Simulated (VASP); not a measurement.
# GdO (F-43m) in VASP: a series of runs, part 2 of 2

VASP 6.6.1.

## 3. Single point, PBE, non-collinear spin, typed start, spin-orbit coupling

INCAR

```
  PREC = Accurate
  ENCUT = 520
  EDIFF = 1E-6
  ISMEAR = 1
  SIGMA = 0.025
  LREAL = F
  LASPH = T
  NELM = 150
  ALGO = Normal
  ISIF = 2
  LWAVE = F
  LCHARG = F
  MAGMOM = 0 0 7 0 0 0
  LORBIT = 11
  LSORBIT = T
  GGA_COMPAT = F
  LORBMOM = T
  LMAXMIX = 6
  GGA = PE
  NBANDS = 36
```

KPOINTS

```
Automatic mesh
0
Gamma
  7 7 7
```

POSCAR

```
GdO
1.0
    0.0000000000      2.7000000000      2.7000000000
    2.7000000000      0.0000000000      2.7000000000
    2.7000000000      2.7000000000      0.0000000000
Gd O
1 1
Direct
    0.0000000000      0.0000000000      0.0000000000
    0.7500000000      0.7500000000      0.7500000000
```

Potentials or basis: VASP PAW PBE potentials, release 64 (Gd, O).

Command:

```bash
$ cat potpaw_PBE.64/Gd/POTCAR potpaw_PBE.64/O/POTCAR > POTCAR
$ mpirun -np 1 vasp_ncl > vasp.out
```

Wall time 23 min (1 thread of Intel Xeon 8259CL, shared host); peak memory 0.39 GiB.

Results (log left out):

- Free energy: -22.6708 eV
- Pressure: -0.6 GPa
- Net moment: 7.51 μB per cell
- Valence electrons inside the program's atomic spheres: Gd 15.24; O 5.00

Moments on the atoms (μB; x, y, z):
```
Gd   0.00  0.00  6.82
O    0.00  0.00 -0.02
```

Caveat: a cell with one magnetic atom can't hold antiferromagnetic order, which such compounds often take; semilocal functionals describe open f shells poorly, which spoils levels, moments and volumes. The state reached can hang on the start; a lower one may exist.

## 4. Single point, PBE, non-collinear spin, typed start, spin-orbit coupling

INCAR

```
PREC = Accurate ; ENCUT = 520
EDIFF = 1E-6 ; ISMEAR = 1
SIGMA = 0.01 ; LREAL = F
LASPH = T ; NELM = 150
ALGO = Normal ; ISIF = 2
LWAVE = F ; LCHARG = F
MAGMOM = 0 0 7 0 0 0 ; LORBIT = 11
LSORBIT = T ; GGA_COMPAT = F
LORBMOM = T ; LMAXMIX = 6
GGA = PE ; NBANDS = 36
```

KPOINTS

```
regular mesh
0
Gamma
  7 7 7
```

POSCAR is that of step 3.

Command:

```bash
$ cat potpaw_PBE.64/Gd/POTCAR potpaw_PBE.64/O/POTCAR > POTCAR
$ mpirun -np 1 vasp_ncl > vasp.out
```

It took 21 min on 1 thread of Intel Xeon 8259CL, shared host; peak memory 0.39 GiB.

The run converged. Its results:

```
Free energy                                           : -22.6707 eV
Pressure                                              : -0.5 GPa
Net moment                                            : 7.50 μB per cell
Valence electrons inside the program's atomic spheres : Gd 15.24; O 5.00
```

Moments on the atoms (μB; x, y, z):
```
Gd   0.00  0.00  6.82
O    0.00  0.00 -0.02
```

Caveat: a cell with one magnetic atom can't hold antiferromagnetic order, which such compounds often take; semilocal functionals describe open f shells poorly, which spoils levels, moments and volumes.

## 5. Single point, PBE, non-collinear spin, typed start, spin-orbit coupling

INCAR

```
  PREC = Accurate
  ENCUT = 520
  EDIFF = 1E-6
  ISMEAR = 1
  SIGMA = 0.005
  LREAL = F
  LASPH = T
  NELM = 150
  ALGO = Normal
  ISIF = 2
  LWAVE = F
  LCHARG = F
  MAGMOM = 0 0 7 0 0 0
  LORBIT = 11
  LSORBIT = T
  GGA_COMPAT = F
  LORBMOM = T
  LMAXMIX = 6
  GGA = PE
  NBANDS = 36
```

KPOINTS

```
Automatic mesh
0
Gamma
  7 7 7
```

POSCAR is that of step 4.

Command:

```bash
$ cat potpaw_PBE.64/Gd/POTCAR potpaw_PBE.64/O/POTCAR > POTCAR
$ mpirun -np 1 vasp_ncl > vasp.out
```

Wall time 17 min (1 thread of Intel Xeon 8259CL, shared host); peak memory 0.39 GiB.

Results (log left out):

| Quantity | Value |
| --- | --- |
| Free energy | -22.6706 eV |
| Pressure | -0.5 GPa |
| Net moment | 7.50 μB per cell |
| Valence electrons inside the program's atomic spheres | Gd 15.24; O 5.00 |

Moments on the atoms (μB; x, y, z):
```
Gd   0.00  0.00  6.82
O    0.00  0.00 -0.02
```

Caveat: a cell with one magnetic atom can't hold antiferromagnetic order, which such compounds often take; semilocal functionals describe open f shells poorly, which spoils levels, moments and volumes. The state reached can hang on the start; a lower one may exist.

## 6. Single point, PBEsol

INCAR

```
PREC = Accurate
ENCUT = 800
EDIFF = 1E-6
ISMEAR = -1
SIGMA = 0.05
LREAL = F
LASPH = T
NELM = 300
ALGO = All
ISIF = 2
LWAVE = F
LCHARG = F
GGA = PS
NBANDS = 19
GGA_COMPAT = F
LMAXMIX = 6
ISEARCH = 1
KPAR = 4
```

KPOINTS

```
Automatic mesh
0
Gamma
  9 9 9
```

POSCAR is that of step 5.

Potentials or basis: VASP PAW PBE potentials, release 64 (Gd, O).

Command:

```bash
$ cat potpaw_PBE.64/Gd/POTCAR potpaw_PBE.64/O/POTCAR > POTCAR
$ mpirun -np 4 vasp_std > vasp.out
```

It took 73 s on 4 MPI ranks of AMD EPYC 7R43 (Zen 3), shared host; peak memory 0.25 GiB.

Results (log left out):

| Property | Result |
| --- | --- |
| Free energy | -15.7294 eV |
| Pressure | -8.6 GPa |
| Band gap on the k mesh | zero (bands 12 and 13 overlap by 0.02 eV) |

Levels at points of the mesh, in eV from the Fermi level:
```csv
k point,band 10,band 11,band 12,band 13,band 14,band 15
"(0.00, 0.00, 0.00)",-0.04,-0.04,-0.04,0.06,0.06,0.06
```

Caveat: the cell stands under tension; the PAW data sets were made with another functional, which shifts forces and pressure a little; spin-orbit coupling is left out, which moves the levels of the heavy elements; the run has no spin polarisation; semilocal functionals describe open f shells poorly, which spoils levels, moments and volumes.

## 7. The runs side by side

```tsv
level	spin	k mesh	cutoff (eV)	smearing	second try	pressure (GPa)	moment (μB)
PBE	non-collinear, typed start, SOC	7 × 7 × 7	520	methfessel-paxton 0.05 eV	-	-0.6	7.51
PBE	non-collinear, typed start, SOC	7 × 7 × 7	520	methfessel-paxton 0.025 eV	-	-0.6	7.51
PBE	non-collinear, typed start, SOC	7 × 7 × 7	520	methfessel-paxton 0.01 eV	-	-0.5	7.50
PBE	non-collinear, typed start, SOC	7 × 7 × 7	520	methfessel-paxton 0.005 eV	-	-0.5	7.50
PBEsol	off	9 × 9 × 9	800	fermi-dirac 0.05 eV	not_converged	-8.6	-
```

Alike in all rows: task single point; potentials or basis VASP PAW PBE potentials, release 64 (Gd, O); cell as given.

The pressure there spans -8.6 GPa (PBEsol) to -0.5 GPa (PBE); a positive pressure means that this level wants a larger cell, a negative one a smaller.

Caveats: semilocal functionals describe open f shells poorly, which spoils levels, moments and volumes; a cell with one magnetic atom can't hold antiferromagnetic order, which such compounds often take (at least some runs); the cell stands under tension (at least some runs); the PAW data sets were made with another functional, which shifts forces and pressure a little (at least some runs); spin-orbit coupling is left out, which moves the levels of the heavy elements (at least some runs).

Absolute energies hang on the potentials; compare differences alone.
